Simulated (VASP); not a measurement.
# TiO2 (C2/m) in VASP: single point with r2SCAN

Aim: the single point of TiO2 with r2SCAN.

Everything below comes from runs of VASP 6.6.1. Logs are shortened: lines on timing, memory, paths and dates and some standing lists are left out, and cuts for length are marked.

## 1. The cell of the first run

The structure is monoclinic, space group C2/m (No. 12). Conventional cell: a = 10.301 Å, b = 3.778 Å, c = 3.778 Å, α = 90.00°, β = 111.52°, γ = 90.00°. Ti (site symmetry m) has 6 O at 1.89 to 1.99 Å within 2.5 Å. O (site symmetry m) has 3 Ti at 1.93 to 1.99 Å and 2 O at 2.46 Å within 2.6 Å. Within 2.5 Å of O (site symmetry m) lie 3 Ti at 1.89 to 1.99 Å and 2 O at 2.46 to 2.47 Å.

## 2. Single point, r2SCAN (atoms displaced along a vibrational mode)

File POSCAR:

```
TiO2
1.0
   -1.8889722131      1.8889722131      4.7913989082
    1.8889722131     -1.8889722131      4.7913989082
    1.8889722131      1.8889722131     -4.7913989082
Ti O
2 4
Direct
    0.0000000000     -0.0132347103     -0.0132347103
    0.7500000000      0.2632347103      0.5132347103
    0.2073045411      0.2065336254     -0.0007709157
    0.9573045411      0.4564406503      0.4991361092
    0.5426954589      0.0434663746      0.5007709157
    0.7926954589      0.7935593497      0.0008638908
```

File INCAR.step1:

```
SYSTEM = TiO2
PREC = Accurate ; ENCUT = 520
ISMEAR = 0 ; SIGMA = 0.05
LREAL = .False. ; LASPH = .True.
NELM = 80 ; NBANDS = 33
GGA = PE ; ALGO = Normal
EDIFF = 1E-4 ; LWAVE = .True.
LCHARG = .False.
```

File INCAR.step2:

```
SYSTEM = TiO2
PREC = Accurate ; ENCUT = 520
EDIFF = 1E-7 ; ISMEAR = 0
SIGMA = 0.05 ; LREAL = .False.
LASPH = .True. ; NELM = 80
ALGO = Normal ; ISIF = 2
LWAVE = .False. ; LCHARG = .True.
METAGGA = R2SCAN ; LMIXTAU = .True.
LELF = .True. ; LVHAR = .True.
NBANDS = 33 ; ISTART = 1
```

File KPOINTS:

```
regular mesh
0
Gamma
  8 8 8
  0 0 0
```

Potentials or basis: VASP PAW PBE potentials, release 64 (Ti_sv, O).

The run is started by

```sh
$ cat potpaw_PBE.64/Ti_sv/POTCAR potpaw_PBE.64/O/POTCAR > POTCAR
$ cp INCAR.step1 INCAR
$ mpirun -np 1 vasp_std > vasp.out
$ cp INCAR.step2 INCAR
$ mpirun -np 1 vasp_std > vasp.out
```

OUTCAR:

```text
SYSTEM = TiO2
   PREC = Accurate
   ENCUT = 520
   EDIFF = 1E-7
   ISMEAR = 0
   LREAL = .False.
   LASPH = .True.
   NELM = 80
   ISIF = 2
   METAGGA = R2SCAN
   ISTART = 1

 ion  position               nearest neighbor table
   1  0.000  0.987  0.987-   4 1.89   5 1.93   5 1.93   4 1.98   3 1.99   6 1.99
   2  0.750  0.263  0.513-   6 1.89   3 1.93   3 1.93   6 1.98   5 1.99   4 1.99
   3  0.207  0.207  0.999-   2 1.93   2 1.93   1 1.99
   4  0.957  0.456  0.499-   1 1.89   1 1.98   2 1.99
   5  0.543  0.043  0.501-   1 1.93   1 1.93   2 1.99
   6  0.793  0.794  0.001-   2 1.89   2 1.98   1 1.99

  LATTYP: Found a body centered tetragonal cell.
 ALAT       =     3.7779444262
 C/A-ratio  =     2.5365110588

  Lattice vectors:

 A1 = (  -1.8889722131,   1.8889722131,   4.7913989082)
 A2 = (   1.8889722131,  -1.8889722131,   4.7913989082)
 A3 = (   1.8889722131,   1.8889722131,  -4.7913989082)

Analysis of symmetry for initial positions (statically):
=====================================================================
 Subroutine PRICEL returns:
 Original cell was already a primitive cell.

 Routine SETGRP: Setting up the symmetry group for a
 body centered tetragonal supercell.

 Subroutine GETGRP returns: Found  4 space group operations
 (whereof  2 operations were pure point group operations)
 out of a pool of 16 trial point group operations.

The static configuration has the point symmetry C_1h.
 The point group associated with its full space group is C_2h.

Analysis of symmetry for dynamics (positions and initial velocities):
=====================================================================
 Subroutine PRICEL returns:
 Original cell was already a primitive cell.

 Routine SETGRP: Setting up the symmetry group for a
 body centered tetragonal supercell.

 Subroutine GETGRP returns: Found  4 space group operations
 (whereof  2 operations were pure point group operations)
 out of a pool of 16 trial point group operations.

The dynamic configuration has the point symmetry C_1h.
 The point group associated with its full space group is C_2h.

 Subroutine INISYM returns: Found  4 space group operations
 (whereof  2 operations are pure point group operations),
 and found     1 'primitive' translations

[... 103 lines left out ...]
   LREAL  =      F    real-space projection
   EDIFFG = 0.1E-05   stopping-criterion for IOM
   NSW    =      0    number of steps for IOM
   IBRION =     -1    ionic relax: 0-MD 1-quasi-New 2-CG
   NFREE  =      0    steps in history (QN), initial steepest desc. (CG)
   ISIF   =      2    stress and relaxation
   ISYM   =      2    0-nonsym 1-usesym 2-fastsym
   POTIM  = 0.5000    time-step for ionic-motion
   TEBEG  =    0.0;   TEEND  =   0.0 temperature during run
   PSTRESS=    0.0 pullay stress
   NELECT =      48.0000    total number of electrons
   NUPDOWN=      -1.0000    fix difference up-down
   EMIN   =  10.00;   EMAX   =-10.00  energy-range for DOS
   EFERMI =   0.00;   METHOD = LEGACY
   ISMEAR =     0;   SIGMA  =   0.05  broadening in eV -4-tet -1-fermi 0-gaus
   EFERMI_NEDOS =   21; number of points for ismear=-14 and -15
   IALGO  =     38    algorithm
   IMIX   =      4    mixing-type and parameters
     AMIX     =   0.40;   BMIX     =  1.00
     AMIX_MAG =   1.60;   BMIX_MAG =  1.00
  volume/ion in A,a.u.               =      11.40        76.92
  Fermi-wavevector in a.u.,A,eV,Ry     =   1.454892  2.749347 28.799598  2.116711
  Thomas-Fermi vector in A             =   2.571990
   LORBIT       =      0    0 simple, 1 ext, 2 COOP (PROOUT), +10 PAW based schemes
   METAGGA = R2SCAN    functional components
   LHFCALC =     F    Hartree Fock is set to
   AEXX    =    0.0000 exact exchange contribution
   IVDW    =     0    specifies the selected vdW correction
   LEPSILON=     F    determine dielectric tensor
   LRPA    =     F    only Hartree local field effects (RPA)
 non-spin polarized calculation
 Gauss-broadening in eV      SIGMA  =   0.05
  energy-cutoff  :      520.00
  volume of cell :       68.39
 maximum number of plane-waves:      1858
 NGX is ok and might be reduce to    42

 number of electron      47.9999994 magnetization

 Free energy of the ion-electron system (eV)
  ---------------------------------------------------
  ext. energy  EPLUGINS =         0.00000000
  ---------------------------------------------------
  free energy    TOTEN  =       -69.84666377 eV

  energy without entropy =      -69.84666377  energy(sigma->0) =      -69.84666377

 E-fermi :   3.3051     XC(G=0): -11.4444

 val. band max:        2.9780373623   @ k =   0.0000  -0.1250  -0.3750
 cond. band min:       5.5985565651   @ k =   0.0000   0.0000   0.0000
 fundamental gap:      2.6205192028
 Fermi energy:         3.3051048092

 k-point     1 :       0.0000    0.0000    0.0000
  band No.  band energies     occupation
      1     -55.5549      2.00000
      2     -55.4952      2.00000
      3     -30.9808      2.00000
      4     -30.7249      2.00000
      5     -30.7217      2.00000
      6     -30.6639      2.00000
[... 853 lines left out ...]
     32       9.9183      0.00000
     33      10.0265      0.00000

 [... further k-points ...]

------------------------ aborting loop because EDIFF is reached ----------------------------------------

  FORCE on cell =-STRESS in cart. coord.  units (eV):
  Direction    XX          YY          ZZ          XY          YZ          ZX
  --------------------------------------------------------------------------------------
  -------------------------------------------------------------------------------------
  Total        0.9090192      0.4853398      0.4935468      0.0000000      0.0000000      0.4636554
  in kB       21.2965952     11.3705907     11.5628657      0.0000000      0.0000000     10.8625656
  external PRESSURE =      14.7433505 kB  Pullay stress =       0.0000000 kB

 VOLUME and BASIS-vectors are now :
 -----------------------------------------------------------------------------
  energy-cutoff  :      520.00
  volume of cell :       68.39
      direct lattice vectors                 reciprocal lattice vectors
    -1.888972213  1.888972213  4.791398908     0.000000000  0.264694206  0.104353657
     1.888972213 -1.888972213  4.791398908     0.264694206  0.000000000  0.104353657
     1.888972213  1.888972213 -4.791398908     0.264694206  0.264694206  0.000000000

 POSITION                                       TOTAL-FORCE (eV/Angst)
 -----------------------------------------------------------------------------------
      3.72794      0.00000      0.00000         0.243170      0.000000      0.071406
      0.05000      1.88897      2.39570        -0.243170     -0.000000     -0.071406
      1.88606      1.88897     -2.80484         0.001902     -0.000000      0.028807
     -0.00326      1.88897      4.38226        -0.066476     -0.000000      0.013222
      0.00291      1.88897      0.40914        -0.001902      0.000000     -0.028807
      0.00326      0.00000      7.59624         0.066476     -0.000000     -0.013222
 -----------------------------------------------------------------------------------
    total drift:                               -0.000000     -0.000000     -0.000000

  FREE ENERGIE OF THE ION-ELECTRON SYSTEM (eV)
  ---------------------------------------------------
  free  energy   TOTEN  =       -69.8466637740 eV

  energy  without entropy=      -69.8466637740  energy(sigma->0) =      -69.84666377
```

Run time: 31 min. Hardware: 1 thread of Intel Xeon Platinum 8488C (Sapphire Rapids), shared host; peak memory 0.46 GiB.

Results:

```yaml
Free_energy: -69.8467 eV
Pressure: 1.5 GPa
Largest_force: 0.253 eV/Å
Band_gap_on_the_k_mesh: 2.62 eV (least direct gap 2.93 eV)
```

Forces on the atoms (eV/Å):
```
Ti   0.243  0.000  0.071
Ti  -0.243  0.000 -0.071
O    0.002  0.000  0.029
O   -0.066  0.000  0.013
O   -0.002  0.000 -0.029
O    0.066  0.000 -0.013
```

Stress tensor (GPa, compression positive):
```
2.13 0.00 1.09
0.00 1.14 0.00
1.09 0.00 1.16
```

Caveat: the cell differs from its parent crystal (atoms displaced along a vibrational mode); the PAW data sets were made with another functional, which shifts forces and pressure a little. A k mesh can miss the band edges.
